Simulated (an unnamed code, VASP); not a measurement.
# MgO: VASP beside the unnamed code

File INCAR:

```
ALGO = Normal ; EDIFF = 1E-7
ENCUT = 520 ; ISIF = 2
ISMEAR = 0 ; LASPH = True
LCHARG = False ; LREAL = False
LWAVE = False ; NBANDS = 36
NELM = 100 ; PREC = Accurate
SIGMA = 0.05
```

The input KPOINTS:

```
k-points
0
Gamma
  4 4 4
```

Contents of POSCAR:

```
MgO
1.0
    5.5230736673      0.0000000000      0.0000000000
    0.0000000000      5.5230736673      0.0000000000
    0.0000000000      0.0000000000      5.5230736673
Mg O
6 6
Direct
    0.2500000000     -0.0050877293      0.5000000000
    0.0000000000      0.5050877293      0.2500000000
    0.5000000000      0.7500000000      0.0000000000
    0.7500000000     -0.0050877293      0.5000000000
    0.0000000000      0.5050877293      0.7500000000
    0.5000000000      0.2500000000      0.0000000000
    0.2500000000      0.5185431695      0.0000000000
    0.5000000000     -0.0185431695      0.2500000000
    0.0000000000      0.7500000000      0.5000000000
    0.7500000000      0.5185431695      0.0000000000
    0.5000000000     -0.0185431695      0.7500000000
    0.0000000000      0.2500000000      0.5000000000
```

Input for the unnamed code:

```yaml
crystal:
  lattice:
    - [5.5230736673, 0.0, 0.0]
    - [0.0, 5.5230736673, 0.0]
    - [0.0, 0.0, 5.5230736673]
  atoms:
    - { symbol: Mg, position: [0.25, -0.0050877293, 0.5] }
    - { symbol: Mg, position: [0.0, 0.5050877293, 0.25] }
    - { symbol: Mg, position: [0.5, 0.75, 0.0] }
    - { symbol: Mg, position: [0.75, -0.0050877293, 0.5] }
    - { symbol: Mg, position: [0.0, 0.5050877293, 0.75] }
    - { symbol: Mg, position: [0.5, 0.25, 0.0] }
    - { symbol: O, position: [0.25, 0.5185431695, 0.0] }
    - { symbol: O, position: [0.5, -0.0185431695, 0.25] }
    - { symbol: O, position: [0.0, 0.75, 0.5] }
    - { symbol: O, position: [0.75, 0.5185431695, 0.0] }
    - { symbol: O, position: [0.5, -0.0185431695, 0.75] }
    - { symbol: O, position: [0.0, 0.25, 0.5] }
basis:
  ecutwfc: 520.0
kpoints:
  mp_grid: { grid: [4, 4, 4] }
hamiltonian:
  xc: lda
  pseudopotentials: { kind: paw, paw: { folder: soft_1 } }
scf:
  occupations: { method: gaussian, width: 0.05 }
output:
  forces: true
  stress: true
  eigenvalues: true
```

Change from the starting cell: mode 14 frozen in at -0.058 Å and mode 24 at +0.058 Å (largest displacements).

Alike in both runs: task single point; functional LDA; k mesh 4 × 4 × 4; occupations gaussian, width 0.05 eV; no spin polarisation.

|  | VASP | unnamed code |
| --- | --- | --- |
| version | VASP 6.6.1 | unnamed code |
| potentials or method | VASP PAW LDA potentials, release 64 (Mg, O), cutoff 520 eV | scalar-relativistic, plane waves, PAW |
| valence electrons in the cell | 48 | 96 |

```csv
,VASP,unnamed code,unnamed code less VASP
gap on the k mesh at the Fermi level (eV),2.82,2.83,+0.010
least direct gap on the mesh (eV),2.82,2.83,+0.010
pressure (GPa),-0.3,0.4,+0.70
"traceless stress, the component that is largest in VASP (GPa)",-0.09,-0.10,-0.009
rms of the force components (eV/Å),0.436,0.425,-0.0110
```

LDA's correlation is that of Perdew and Zunger in VASP and of Perdew and Wang (1992) in the unnamed code. Atom by atom the forces differ by 0.011 eV/Å (rms over components). VASP's potentials hold 48 valence electrons a cell and the unnamed code's 96, so a difference there can come from the potentials and not from the codes.

Run times:

- unnamed code: 6.5 s of wall time on 4 threads of an Arm Neoverse V1, started by `dft run input.yaml --threads 4 --pin off --max-ram 8192MiB --backend cpu --events-out ev --progress --plain --runs-dir out`.

Each run was timed once on a shared host, so it is rough. A run may also have computed things that aren't shown. The unnamed code was a development build.
